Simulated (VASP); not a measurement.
# BaO (Fm-3m) in VASP: a series of runs

Runs on BaO. Level: PBEsol. Tasks: single point, relaxation of cell and atoms.

Program: VASP 6.6.1. These are calculated values, not measurements. Logs are shortened: lines on timing, memory, paths and dates and some standing lists are left out, and cuts for length are marked.

**1. The cell of the first run**

It takes space group Fm-3m (No. 225, cubic). Conventional cell: a = 5.490 Å, b = 5.490 Å, c = 5.490 Å, α = 90.00°, β = 90.00°, γ = 90.00°. Ba (site symmetry m-3m) has 6 O at 2.75 Å within 3.6 Å. O (site symmetry m-3m) has 6 Ba at 2.75 Å within 3.6 Å.

**2. Single point, PBEsol**

The input, INCAR:

```
PREC = Accurate
ENCUT = 600
EDIFF = 1E-6
ISMEAR = 0
SIGMA = 0.02
LREAL = F
LASPH = T
NELM = 120
ALGO = Normal
ISIF = 2
LWAVE = F
LCHARG = F
GGA = PS
NBANDS = 15
GGA_COMPAT = F
```

The input, KPOINTS:

```
Automatic mesh
0
Gamma
  8 8 8
```

The input, POSCAR:

```
BaO
1.0
    0.0000000000      2.7450000782      2.7450000782
    2.7450000782      0.0000000000      2.7450000782
    2.7450000782      2.7450000782      0.0000000000
Ba O
1 1
Direct
    0.0000000000      0.0000000000      0.0000000000
    0.5000000000      0.5000000000      0.5000000000
```

Potentials or basis: VASP PAW PBE potentials, release 64 (Ba_sv, O).

The run is started by

```
$ cat potpaw_PBE.64/Ba_sv/POTCAR potpaw_PBE.64/O/POTCAR > POTCAR
$ mpirun -np 1 vasp_std > vasp.out
```

OUTCAR:

```text
PREC = Accurate
   ENCUT = 600
   EDIFF = 1E-6
   ISMEAR = 0
   LREAL = F
   LASPH = T
   NELM = 120
   ISIF = 2
   GGA = PS

 ion  position               nearest neighbor table
   1  0.000  0.000  0.000-   2 2.75   2 2.75   2 2.75   2 2.75   2 2.75   2 2.75
   2  0.500  0.500  0.500-   1 2.75   1 2.75   1 2.75   1 2.75   1 2.75   1 2.75

  LATTYP: Found a face centered cubic cell.
 ALAT       =     5.4900001564

  Lattice vectors:

 A1 = (   0.0000000000,   2.7450000782,   2.7450000782)
 A2 = (   2.7450000782,   0.0000000000,   2.7450000782)
 A3 = (   2.7450000782,   2.7450000782,   0.0000000000)

Analysis of symmetry for initial positions (statically):
=====================================================================
 Subroutine PRICEL returns:
 Original cell was already a primitive cell.

 Routine SETGRP: Setting up the symmetry group for a
 face centered cubic supercell.

 Subroutine GETGRP returns: Found 48 space group operations
 (whereof 48 operations were pure point group operations)
 out of a pool of 48 trial point group operations.

The static configuration has the point symmetry O_h .

Analysis of symmetry for dynamics (positions and initial velocities):
=====================================================================
 Subroutine PRICEL returns:
 Original cell was already a primitive cell.

 Routine SETGRP: Setting up the symmetry group for a
 face centered cubic supercell.

 Subroutine GETGRP returns: Found 48 space group operations
 (whereof 48 operations were pure point group operations)
 out of a pool of 48 trial point group operations.

The dynamic configuration has the point symmetry O_h .

 Subroutine INISYM returns: Found 48 space group operations
 (whereof 48 operations are pure point group operations),
 and found     1 'primitive' translations

----------------------------------------------------------------------------------------

                                     Primitive cell

  volume of cell :      41.3673

  direct lattice vectors                    reciprocal lattice vectors
     0.000000000  2.745000078  2.745000078    -0.182149357  0.182149357  0.182149357
     2.745000078  0.000000000  2.745000078     0.182149357 -0.182149357  0.182149357
     2.745000078  2.745000078  0.000000000     0.182149357  0.182149357 -0.182149357

  length of vectors
     3.882016339  3.882016339  3.882016339     0.315491941  0.315491941  0.315491941

  position of ions in fractional coordinates (direct lattice)
     0.000000000  0.000000000  0.000000000
     0.500000000  0.500000000  0.500000000
[... 82 lines left out ...]
   NFREE  =      0    steps in history (QN), initial steepest desc. (CG)
   ISIF   =      2    stress and relaxation
   ISYM   =      2    0-nonsym 1-usesym 2-fastsym
   POTIM  = 0.5000    time-step for ionic-motion
   TEBEG  =    0.0;   TEEND  =   0.0 temperature during run
   PSTRESS=    0.0 pullay stress
   NELECT =      16.0000    total number of electrons
   NUPDOWN=      -1.0000    fix difference up-down
   EMIN   =  10.00;   EMAX   =-10.00  energy-range for DOS
   EFERMI =   0.00;   METHOD = LEGACY
   ISMEAR =     0;   SIGMA  =   0.02  broadening in eV -4-tet -1-fermi 0-gaus
   EFERMI_NEDOS =   21; number of points for ismear=-14 and -15
   IALGO  =     38    algorithm
   IMIX   =      4    mixing-type and parameters
     AMIX     =   0.40;   BMIX     =  1.00
     AMIX_MAG =   1.60;   BMIX_MAG =  1.00
  volume/ion in A,a.u.               =      20.68       139.58
  Fermi-wavevector in a.u.,A,eV,Ry     =   1.192786  2.254038 19.357526  1.422738
  Thomas-Fermi vector in A             =   2.328816
   LORBIT       =      0    0 simple, 1 ext, 2 COOP (PROOUT), +10 PAW based schemes
   GGA     = PS    functional components
   LHFCALC =     F    Hartree Fock is set to
   AEXX    =    0.0000 exact exchange contribution
   IVDW    =     0    specifies the selected vdW correction
   LEPSILON=     F    determine dielectric tensor
   LRPA    =     F    only Hartree local field effects (RPA)
 non-spin polarized calculation
 Gauss-broadening in eV      SIGMA  =   0.02
  energy-cutoff  :      600.00
  volume of cell :       41.37
 maximum number of plane-waves:      1411
   NGX = 15   NGY = 15   NGZ = 15

 number of electron      15.9999997 magnetization

 Free energy of the ion-electron system (eV)
  ---------------------------------------------------
  ext. energy  EPLUGINS =         0.00000000
  ---------------------------------------------------
  free energy    TOTEN  =       -12.39490210 eV

  energy without entropy =      -12.39490210  energy(sigma->0) =      -12.39490210

 E-fermi :   2.0465     XC(G=0):  -9.9790

 val. band max:        1.8981293886   @ k =   0.5000   0.5000   0.0000
 cond. band min:       3.6675430316   @ k =   0.5000   0.5000   0.0000
 fundamental gap:      1.7694136431
 Fermi energy:         2.0464693937

 k-point     1 :       0.0000    0.0000    0.0000
  band No.  band energies     occupation
      1     -23.9538      2.00000
      2     -13.1145      2.00000
      3      -8.3880      2.00000
      4      -8.3880      2.00000
      5      -8.3880      2.00000
      6       1.4711      2.00000
      7       1.4711      2.00000
      8       1.4711      2.00000
      9       5.3724      0.00000
     10       6.5086      0.00000
     11       6.5086      0.00000
     12       6.5086      0.00000
     13       8.8649      0.00000
     14       8.8649      0.00000
[... 401 lines left out ...]
      2     -13.7499      2.00000
      3      -9.0816      2.00000
      4      -9.0767      2.00000
      5      -8.5031      2.00000
      6       0.2132      2.00000
      7       0.8796      2.00000
      8       0.9443      2.00000
      9       6.6820      0.00000
     10       7.2984      0.00000
     11       9.8420      0.00000
     12       9.8604      0.00000
     13      12.1582      0.00000
     14      13.7693      0.00000
     15      14.1167      0.00000

 [... further k-points ...]
[... 5 lines left out ...]
  --------------------------------------------------------------------------------------
  -------------------------------------------------------------------------------------
  Total        0.4727821      0.4727821      0.4727821      0.0000000     -0.0000000      0.0000000
  in kB       18.3111047     18.3111047     18.3111047      0.0000000     -0.0000000      0.0000000
  external PRESSURE =      18.3111047 kB  Pullay stress =       0.0000000 kB

 VOLUME and BASIS-vectors are now :
 -----------------------------------------------------------------------------
  energy-cutoff  :      600.00
  volume of cell :       41.37
      direct lattice vectors                 reciprocal lattice vectors
     0.000000000  2.745000078  2.745000078    -0.182149357  0.182149357  0.182149357
     2.745000078  0.000000000  2.745000078     0.182149357 -0.182149357  0.182149357
     2.745000078  2.745000078  0.000000000     0.182149357  0.182149357 -0.182149357

 POSITION                                       TOTAL-FORCE (eV/Angst)
 -----------------------------------------------------------------------------------
      0.00000      0.00000      0.00000        -0.000000     -0.000000     -0.000000
      2.74500      2.74500      2.74500         0.000000      0.000000      0.000000
 -----------------------------------------------------------------------------------
    total drift:                                0.000000     -0.000000      0.000000

  FREE ENERGIE OF THE ION-ELECTRON SYSTEM (eV)
  ---------------------------------------------------
  free  energy   TOTEN  =       -12.3949020961 eV

  energy  without entropy=      -12.3949020961  energy(sigma->0) =      -12.39490210
```

OSZICAR:

```text
N       E                     dE             d eps       ncg     rms          rms(c)
DAV:   1     0.869622990104E+02    0.86962E+02   -0.85530E+03   870   0.111E+03
DAV:   2    -0.105239904608E+02   -0.97486E+02   -0.87360E+02  1225   0.213E+02
DAV:   3    -0.147161864347E+02   -0.41922E+01   -0.41658E+01  1099   0.444E+01
DAV:   4    -0.147670384234E+02   -0.50852E-01   -0.50844E-01  1074   0.502E+00
DAV:   5    -0.147679774932E+02   -0.93907E-03   -0.93907E-03  1054   0.588E-01    0.918E+00
DAV:   6    -0.126637956734E+02    0.21042E+01   -0.75582E+00   926   0.209E+01    0.634E+00
DAV:   7    -0.124359977295E+02    0.22780E+00   -0.59968E-01  1004   0.602E+00    0.233E+00
DAV:   8    -0.123945814864E+02    0.41416E-01   -0.94359E-02  1108   0.298E+00    0.518E-01
DAV:   9    -0.123943696904E+02    0.21180E-03   -0.76288E-03  1003   0.819E-01    0.170E-01
DAV:  10    -0.123949235088E+02   -0.55382E-03   -0.15446E-03   954   0.303E-01    0.481E-02
DAV:  11    -0.123949016439E+02    0.21865E-04   -0.13068E-04  1003   0.101E-01    0.237E-02
DAV:  12    -0.123949020961E+02   -0.45223E-06   -0.93478E-06   996   0.268E-02
   1 F= -.12394902E+02 E0= -.12394902E+02  d E =-.849073E-28
```

It took 10 s on 1 thread of Intel Xeon Platinum 8488C (Sapphire Rapids), shared host; peak memory 0.18 GiB.

Results:

```
Free energy            : -12.3949 eV
Pressure               : 1.8 GPa
Band gap on the k mesh : 1.77 eV
```

Caveat: the PAW data sets were made with another functional, which shifts forces and pressure a little; spin-orbit coupling is left out, which moves the levels of the heavy elements.

**3. Relaxation of cell and atoms, PBEsol**

This run uses another cell than the first one, of 21.64 Å³/atom.

The input, INCAR:

```
PREC = Accurate
ENCUT = 600
EDIFF = 1E-7
ISMEAR = 0
SIGMA = 0.02
LREAL = F
LASPH = T
NELM = 120
ALGO = Normal
ISIF = 3
LWAVE = F
LCHARG = F
GGA = PS
IBRION = 2
NSW = 70
EDIFFG = -0.005
GGA_COMPAT = F
NELMIN = 4
```

KPOINTS is that of step 2.

The input, POSCAR:

```
BaO
1.0
    0.0000000000      2.7866632389      2.7866632389
    2.7866632389      0.0000000000      2.7866632389
    2.7866632389      2.7866632389      0.0000000000
Ba O
1 1
Direct
    0.0000000000      0.0000000000      0.0000000000
    0.5000000000      0.5000000000      0.5000000000
```

Potentials or basis: VASP PAW PBE potentials, release 64 (Ba_sv, O).

The run is started by

```
$ cat potpaw_PBE.64/Ba_sv/POTCAR potpaw_PBE.64/O/POTCAR > POTCAR
$ mpirun -np 1 vasp_std > vasp.out
```

OUTCAR:

```text
PREC = Accurate
   ENCUT = 600
   EDIFF = 1E-7
   ISMEAR = 0
   LREAL = F
   LASPH = T
   NELM = 120
   ISIF = 3
   GGA = PS
   IBRION = 2
   NSW = 70
   EDIFFG = -0.005
   NELMIN = 4

 ion  position               nearest neighbor table
   1  0.000  0.000  0.000-   2 2.79   2 2.79   2 2.79   2 2.79   2 2.79   2 2.79
   2  0.500  0.500  0.500-   1 2.79   1 2.79   1 2.79   1 2.79   1 2.79   1 2.79

  LATTYP: Found a face centered cubic cell.
 ALAT       =     5.5733264778

  Lattice vectors:

 A1 = (   0.0000000000,   2.7866632389,   2.7866632389)
 A2 = (   2.7866632389,   0.0000000000,   2.7866632389)
 A3 = (   2.7866632389,   2.7866632389,   0.0000000000)

Analysis of symmetry for initial positions (statically):
=====================================================================
 Subroutine PRICEL returns:
 Original cell was already a primitive cell.

 Routine SETGRP: Setting up the symmetry group for a
 face centered cubic supercell.

 Subroutine GETGRP returns: Found 48 space group operations
 (whereof 48 operations were pure point group operations)
 out of a pool of 48 trial point group operations.

The static configuration has the point symmetry O_h .

Analysis of symmetry for dynamics (positions and initial velocities):
=====================================================================
[... 169 lines left out ...]
  external PRESSURE =     -16.3134646 kB  Pullay stress =       0.0000000 kB
[... 59 lines left out ...]
--------------------------------------- Ionic step        3  -------------------------------------------

 number of electron      15.9999999 magnetization

 Free energy of the ion-electron system (eV)
  ---------------------------------------------------
  ext. energy  EPLUGINS =         0.00000000
  ---------------------------------------------------
  free energy    TOTEN  =       -12.40194911 eV

  energy without entropy =      -12.40194911  energy(sigma->0) =      -12.40194911

 E-fermi :   1.8474     XC(G=0):  -9.8727

 val. band max:        1.7320787517   @ k =   0.5000   0.5000   0.0000
 cond. band min:       3.5878901358   @ k =   0.5000   0.5000   0.0000
 fundamental gap:      1.8558113840
 Fermi energy:         1.8473829134

 k-point     1 :       0.0000    0.0000    0.0000
  band No.  band energies     occupation
      1     -24.1085      2.00000
      2     -13.2080      2.00000
      3      -8.5901      2.00000
      4      -8.5901      2.00000
      5      -8.5901      2.00000
      6       1.3689      2.00000
      7       1.3689      2.00000
      8       1.3689      2.00000
      9       5.1158      0.00000
     10       6.3644      0.00000
     11       6.3644      0.00000
     12       6.3644      0.00000
[... 331 lines left out ...]
 k-point    24 :      -0.3750    0.2500    0.1250
  band No.  band energies     occupation
      1     -23.8037      2.00000
      2     -13.7906      2.00000
      3      -9.2380      2.00000
      4      -9.2366      2.00000
      5      -8.7030      2.00000
      6       0.1424      2.00000
      7       0.7734      2.00000
      8       0.8430      2.00000
      9       6.5111      0.00000
     10       7.1178      0.00000
     11       9.5683      0.00000
     12       9.6023      0.00000

 [... further k-points ...]
[... 5 lines left out ...]
  --------------------------------------------------------------------------------------
  -------------------------------------------------------------------------------------
  Total        0.0001285      0.0001285      0.0001285      0.0000000      0.0000000     -0.0000000
  in kB        0.0048663      0.0048663      0.0048663      0.0000000      0.0000000     -0.0000000
  external PRESSURE =       0.0048663 kB  Pullay stress =       0.0000000 kB
[... 17 lines left out ...]
  FREE ENERGIE OF THE ION-ELECTRON SYSTEM (eV)
  ---------------------------------------------------
  free  energy   TOTEN  =       -12.4019491135 eV

  energy  without entropy=      -12.4019491135  energy(sigma->0) =      -12.40194911

 reached required accuracy - stopping structural energy minimisation
```

CONTCAR:

```text
BaO
   1.00000000000000
    -0.0000000000000000    2.7658478910519100    2.7658478910519100
     2.7658478910519095   -0.0000000000000000    2.7658478910519100
     2.7658478910519095    2.7658478910519100   -0.0000000000000000
  Ba              O
     1     1
Direct
     0.0000000000000000    0.0000000000000000    0.0000000000000000
     0.5000000000000000    0.5000000000000000    0.5000000000000000

  0.00000000E+00  0.00000000E+00  0.00000000E+00
  0.00000000E+00  0.00000000E+00  0.00000000E+00
```

Run time: 25 s. Hardware: 1 thread of Intel Xeon Platinum 8488C (Sapphire Rapids), shared host; peak memory 0.19 GiB.

What came out:

| Item | Value |
| --- | --- |
| Free energy | -12.4019 eV |
| Relaxed volume | 21.16 Å³/atom |
| Relaxed cell | a = 3.911 Å, b = 3.911 Å, c = 3.911 Å, α = 60.00°, β = 60.00°, γ = 60.00° |
| Space group after relaxing (to 0.1 Å) | Fm-3m (No. 225) |
| Energy gained by relaxing | 2.5 meV/atom |
| Ionic steps | 3 |
| Pressure after relaxing | 0.0 GPa |
| Band gap on the k mesh | 1.86 eV |

The path:
```
step  energy change (eV)  largest force (eV/Å)  pressure (GPa)  volume (Å³)
   1              0.0000                0.0000           -1.63        43.28
   2             -0.0041                0.0000            0.75        41.91
   3             -0.0050                0.0000            0.00        42.32
```

Final structure:
```
Ba O
1.0
     0.00000    2.76585    2.76585
     2.76585    0.00000    2.76585
     2.76585    2.76585    0.00000
Ba O
1 1
Direct
  0.00000 0.00000 0.00000
  0.50000 0.50000 0.50000
```

Caveat: the PAW data sets were made with another functional, which shifts forces and pressure a little; spin-orbit coupling is left out, which moves the levels of the heavy elements.
